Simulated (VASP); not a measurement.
# GaN in VASP: single point with LDA

Aim: the single point of GaN with LDA.

Program: VASP 6.6.1. These are calculated values, not measurements. Logs are shortened: lines on timing, memory, paths and dates and some standing lists are left out, and cuts for length are marked.

### Step 1. The cell of the first run

The typed cell holds 4 atoms: a = 3.219 Å, b = 3.219 Å, c = 5.244 Å, α = 90.00°, β = 90.00°, γ = 120.00°.

### Step 2. Single point, LDA

INCAR

```
PREC     = Accurate       # precision mode
ENCUT    = 600            # plane-wave cutoff, eV
EDIFF    = 1E-6           # SCF threshold, eV
ISMEAR   = -1             # smearing method
SIGMA    = 0.01           # smearing width, eV
LREAL    = False          # projectors in reciprocal space
LASPH    = True           # aspherical terms in the spheres
NELM     = 120            # most SCF steps
ALGO     = Normal         # electronic algorithm
ISIF     = 2              # what is computed and relaxed
LWAVE    = False          # write WAVECAR
LCHARG   = False          # write CHGCAR
GGA      = CA             # functional
NBANDS   = 26             # bands
GGA_COMPAT= False
```

KPOINTS

```
Automatic mesh
0
Gamma
  10 10 5
```

POSCAR

```
GaN
1.0
    3.2186213459      0.0000000000      0.0000000000
   -1.6093106730      2.7874078507      0.0000000000
    0.0000000000      0.0000000000      5.2435339944
Ga N
2 2
Direct
    0.6686631881      0.3312146126      0.4986561764
    0.3312146121      0.6686631881      0.9986561765
    0.6652205910      0.3349016082      0.8763438237
    0.3349016077      0.6652205910      0.3763438237
```

Potentials or basis: VASP PAW LDA potentials, release 64 (Ga_d, N).

Command:

```
$ cat potpaw_LDA.64/Ga_d/POTCAR potpaw_LDA.64/N/POTCAR > POTCAR
$ mpirun -np 1 vasp_std > vasp.out
```

OUTCAR:

```text
PREC = Accurate
   ENCUT = 600
   EDIFF = 1E-6
   ISMEAR = -1
   LREAL = False
   LASPH = True
   NELM = 120
   ISIF = 2
   GGA = CA

 ion  position               nearest neighbor table
   1  0.669  0.331  0.499-   4 1.96   4 1.96   4 1.97   3 1.98
   2  0.331  0.669  0.999-   3 1.96   3 1.96   3 1.97   4 1.98
   3  0.665  0.335  0.876-   2 1.96   2 1.96   2 1.97   1 1.98
   4  0.335  0.665  0.376-   1 1.96   1 1.96   1 1.97   2 1.98

  LATTYP: Found a hexagonal cell.
 ALAT       =     3.2186213459
 C/A-ratio  =     1.6291242215

  Lattice vectors:

 A1 = (   3.2186213459,   0.0000000000,   0.0000000000)
 A2 = (  -1.6093106730,   2.7874078507,   0.0000000000)
 A3 = (   0.0000000000,   0.0000000000,   5.2435339944)

Analysis of symmetry for initial positions (statically):
=====================================================================
 Subroutine PRICEL returns:
 Original cell was already a primitive cell.

 Routine SETGRP: Setting up the symmetry group for a
 hexagonal supercell.

 Subroutine GETGRP returns: Found  2 space group operations
 (whereof  1 operations were pure point group operations)
 out of a pool of 24 trial point group operations.

The static configuration has the point symmetry C_1 .
 The point group associated with its full space group is C_1h.

Analysis of symmetry for dynamics (positions and initial velocities):
=====================================================================
 Subroutine PRICEL returns:
 Original cell was already a primitive cell.

 Routine SETGRP: Setting up the symmetry group for a
 hexagonal supercell.

 Subroutine GETGRP returns: Found  2 space group operations
 (whereof  1 operations were pure point group operations)
 out of a pool of 24 trial point group operations.

The dynamic configuration has the point symmetry C_1 .
 The point group associated with its full space group is C_1h.

 Subroutine INISYM returns: Found  2 space group operations
 (whereof  1 operations are pure point group operations),
 and found     1 'primitive' translations

----------------------------------------------------------------------------------------

                                     Primitive cell

  volume of cell :      47.0429

  direct lattice vectors                    reciprocal lattice vectors
     3.218621346  0.000000000  0.000000000     0.310692030  0.179378127  0.000000000
    -1.609310673  2.787407851  0.000000000     0.000000000  0.358756254  0.000000000
     0.000000000  0.000000000  5.243533994     0.000000000  0.000000000  0.190711074

  length of vectors
     3.218621346  3.218621346  5.243533994     0.358756254  0.358756254  0.190711074

  position of ions in fractional coordinates (direct lattice)
     0.668663188  0.331214613  0.498656176
     0.331214612  0.668663188  0.998656176
     0.665220591  0.334901608  0.876343824
     0.334901608  0.665220591  0.376343824

  ion indices of the primitive-cell ions
   primitive index   ion index
                 1           1
                 2           2
                 3           3
                 4           4

----------------------------------------------------------------------------------------

 KPOINTS: Automatic mesh

Automatic generation of k-mesh.
 Grid dimensions read from file:
 generate k-points for:   10   10    5

 Generating k-lattice:

  Cartesian coordinates                     Fractional coordinates (reciprocal lattice)
     0.031069203  0.017937813  0.000000000     0.100000000  0.000000000  0.000000000
     0.000000000  0.035875625  0.000000000     0.000000000  0.100000000  0.000000000
     0.000000000  0.000000000  0.038142215     0.000000000  0.000000000  0.200000000

  Length of vectors
     0.035875625  0.035875625  0.038142215

  Shift w.r.t. Gamma in fractional coordinates (k-lattice)
     0.000000000  0.000000000  0.000000000

 Subroutine IBZKPT returns following result:
 ===========================================

 Found    141 irreducible k-points:

 Following reciprocal coordinates:
            Coordinates               Weight
  0.000000  0.000000  0.000000      1.000000
  0.100000 -0.000000  0.000000      4.000000
 -0.100000  0.100000  0.000000      2.000000
  0.200000 -0.000000  0.000000      4.000000
 -0.200000  0.200000  0.000000      2.000000
  0.300000  0.000000  0.000000      4.000000
[... 16 lines left out ...]
  0.200000  0.200000  0.000000      2.000000
 -0.200000  0.400000  0.000000      4.000000
 [... further k-points ...]
   k-points           NKPTS =    141   k-points in BZ     NKDIM =    141   number of bands    NBANDS=     26
   number of dos      NEDOS =    301   number of ions     NIONS =      4
   total plane-waves  NPLWV =  32928
   dimension x,y,z NGX =    28 NGY =   28 NGZ =   42
   dimension x,y,z NGXF=    56 NGYF=   56 NGZF=   84
   ions per type =               2   2
   NGX,Y,Z   is equivalent  to a cutoff of  14.46, 14.46, 13.32 a.u.
   NGXF,Y,Z  is equivalent  to a cutoff of  28.92, 28.92, 26.63 a.u.
 SYSTEM =  unknown system
   PREC   = accura    normal or accurate (medium, high low for compatibility)
   ISTART =      0    job   : 0-new  1-cont  2-samecut
   ICHARG =      2    charge: 1-file 2-atom 10-const
   ISPIN  =      1    spin polarized calculation?
   LNONCOLLINEAR =      F non collinear calculations
   LSORBIT =      F    spin-orbit coupling
   LASPH  =      T    aspherical Exc in radial PAW
   ENCUT  =  600.0 eV  44.10 Ry    6.64 a.u.   6.43  6.43 10.47*2*pi/ulx,y,z
   NELM   =    120;   NELMIN=  2; NELMDL= -5     # of ELM steps
   EDIFF  = 0.1E-05   stopping-criterion for ELM
   LREAL  =      F    real-space projection
   EDIFFG = 0.1E-04   stopping-criterion for IOM
   NSW    =      0    number of steps for IOM
   IBRION =     -1    ionic relax: 0-MD 1-quasi-New 2-CG
   NFREE  =      0    steps in history (QN), initial steepest desc. (CG)
   ISIF   =      2    stress and relaxation
   ISYM   =      2    0-nonsym 1-usesym 2-fastsym
   POTIM  = 0.5000    time-step for ionic-motion
   TEBEG  =    0.0;   TEEND  =   0.0 temperature during run
   PSTRESS=    0.0 pullay stress
   NELECT =      36.0000    total number of electrons
   NUPDOWN=      -1.0000    fix difference up-down
   EMIN   =  10.00;   EMAX   =-10.00  energy-range for DOS
   EFERMI =   0.00;   METHOD = LEGACY
   ISMEAR =    -1;   SIGMA  =   0.01  broadening in eV -4-tet -1-fermi 0-gaus
   EFERMI_NEDOS =   21; number of points for ismear=-14 and -15
   IALGO  =     38    algorithm
   IMIX   =      4    mixing-type and parameters
     AMIX     =   0.40;   BMIX     =  1.00
     AMIX_MAG =   1.60;   BMIX_MAG =  1.00
  volume/ion in A,a.u.               =      11.76        79.37
  Fermi-wavevector in a.u.,A,eV,Ry     =   1.497422  2.829717 30.507965  2.242272
  Thomas-Fermi vector in A             =   2.609312
   LORBIT       =      0    0 simple, 1 ext, 2 COOP (PROOUT), +10 PAW based schemes
   GGA     = CA    functional components
   LHFCALC =     F    Hartree Fock is set to
   AEXX    =    0.0000 exact exchange contribution
   IVDW    =     0    specifies the selected vdW correction
   LEPSILON=     F    determine dielectric tensor
   LRPA    =     F    only Hartree local field effects (RPA)
 non-spin polarized calculation
  energy-cutoff  :      600.00
  volume of cell :       47.04
 maximum number of plane-waves:      1591
 NGX is ok and might be reduce to    28

 number of electron      36.0000003 magnetization

 Free energy of the ion-electron system (eV)
  ---------------------------------------------------
  ext. energy  EPLUGINS =         0.00000000
  ---------------------------------------------------
  free energy    TOTEN  =       -27.82548034 eV

  energy without entropy =      -27.82548034  energy(sigma->0) =      -27.82548034

 E-fermi :   4.9792     XC(G=0): -11.9663

 val. band max:        4.7556663432   @ k =   0.0000   0.0000   0.0000
 cond. band min:       6.4811347794   @ k =   0.0000   0.0000   0.0000
 fundamental gap:      1.7254684362
 Fermi energy:         4.9792245582

 k-point     1 :       0.0000    0.0000    0.0000
  band No.  band energies     occupation
      1     -10.8501      2.00000
      2     -10.0935      2.00000
      3      -8.7768      2.00000
      4      -8.7664      2.00000
      5      -8.7634      2.00000
      6      -8.7109      2.00000
[... 18 lines left out ...]
     25      16.0321      0.00000
     26      16.0809      0.00000

 k-point     2 :       0.1000   -0.0000    0.0000
  band No.  band energies     occupation
      1     -10.7577      2.00000
      2     -10.0733      2.00000
      3      -8.7690      2.00000
      4      -8.7510      2.00000
      5      -8.7290      2.00000
      6      -8.6989      2.00000
[... 18 lines left out ...]
     25      15.6130      0.00000
     26      16.2772      0.00000

 k-point     3 :      -0.1000    0.1000    0.0000
  band No.  band energies     occupation
      1     -10.7580      2.00000
      2     -10.0735      2.00000
      3      -8.7681      2.00000
      4      -8.7532      2.00000
      5      -8.7274      2.00000
      6      -8.6997      2.00000
[... 18 lines left out ...]
     25      15.6702      0.00000
     26      16.2481      0.00000

 k-point     4 :       0.2000   -0.0000    0.0000
  band No.  band energies     occupation
      1     -10.5255      2.00000
      2     -10.0295      2.00000
      3      -8.7404      2.00000
      4      -8.7222      2.00000
      5      -8.6703      2.00000
      6      -8.6457      2.00000
[... 18 lines left out ...]
     25      15.7718      0.00000
     26      16.7327      0.00000
[... 496 lines left out ...]
      1     -10.0898      2.00000
      2      -9.9688      2.00000
      3      -8.7258      2.00000
      4      -8.6893      2.00000
      5      -8.5960      2.00000
      6      -8.5661      2.00000
[... 18 lines left out ...]
     25      16.6957      0.00000
     26      17.6936      0.00000

 k-point    23 :       0.2000    0.2000    0.0000
  band No.  band energies     occupation
      1     -10.1833      2.00000
      2      -9.9804      2.00000
      3      -8.7275      2.00000
      4      -8.6741      2.00000
      5      -8.6159      2.00000
      6      -8.5874      2.00000
[... 18 lines left out ...]
     25      15.3023      0.00000
     26      18.0364      0.00000

 k-point    24 :      -0.2000    0.4000    0.0000
  band No.  band energies     occupation
      1     -10.1848      2.00000
      2      -9.9810      2.00000
      3      -8.7299      2.00000
      4      -8.6727      2.00000
      5      -8.6171      2.00000
      6      -8.5899      2.00000
[... 18 lines left out ...]
     25      15.2027      0.00000
     26      18.0410      0.00000

 [... further k-points ...]
[... 5 lines left out ...]
  --------------------------------------------------------------------------------------
  -------------------------------------------------------------------------------------
  Total       -2.9842584     -2.9696887     -3.0423780      0.0126178      0.0028250      0.0016310
  in kB     -101.6371598   -101.1409465   -103.6165802      0.4297333      0.0962132      0.0555483
  external PRESSURE =    -102.1315622 kB  Pullay stress =       0.0000000 kB

 VOLUME and BASIS-vectors are now :
 -----------------------------------------------------------------------------
  energy-cutoff  :      600.00
  volume of cell :       47.04
      direct lattice vectors                 reciprocal lattice vectors
     3.218621346  0.000000000  0.000000000     0.310692030  0.179378127  0.000000000
    -1.609310673  2.787407851  0.000000000     0.000000000  0.358756254  0.000000000
     0.000000000  0.000000000  5.243533994     0.000000000  0.000000000  0.190711074

 POSITION                                       TOTAL-FORCE (eV/Angst)
 -----------------------------------------------------------------------------------
      1.61915      0.92323      2.61472        -0.052936      0.035841      0.053362
     -0.01003      1.86384      5.23649         0.057508     -0.027923      0.053362
      1.60213      0.93351      4.59514         0.000056     -0.005311     -0.053362
      0.00737      1.85424      1.97337        -0.004627     -0.002607     -0.053362
 -----------------------------------------------------------------------------------
    total drift:                                0.000006      0.000010     -0.000135

  FREE ENERGIE OF THE ION-ELECTRON SYSTEM (eV)
  ---------------------------------------------------
  free  energy   TOTEN  =       -27.8254803432 eV

  energy  without entropy=      -27.8254803432  energy(sigma->0) =      -27.82548034
```

Wall time 4 min (1 thread of Intel Xeon 8259CL, shared host); peak memory 0.29 GiB.

What came out:

```
Free energy            : -27.8255 eV
Pressure               : -10.2 GPa
Largest force          : 0.083 eV/Å
Band gap on the k mesh : 1.73 eV
```

Forces in eV/Å, atoms in the order of the input:
```
Ga  -0.053  0.036  0.053
Ga   0.058 -0.028  0.053
N    0.000 -0.005 -0.053
N   -0.005 -0.003 -0.053
```

Levels at points of the mesh, in eV from the valence-band top:
```tsv
k point	band 16	band 17	band 18	band 19	band 20	band 21
(0.00, 0.00, 0.00)	-0.03	-0.02	0.00	1.73	3.95	8.86
(0.50, 0.00, 0.00)	-2.67	-2.14	-0.99	4.82	5.29	5.80
(0.50, 0.50, 0.00)	-2.68	-2.15	-1.00	4.79	5.29	5.91
```

Caveat: the cell stands under tension.
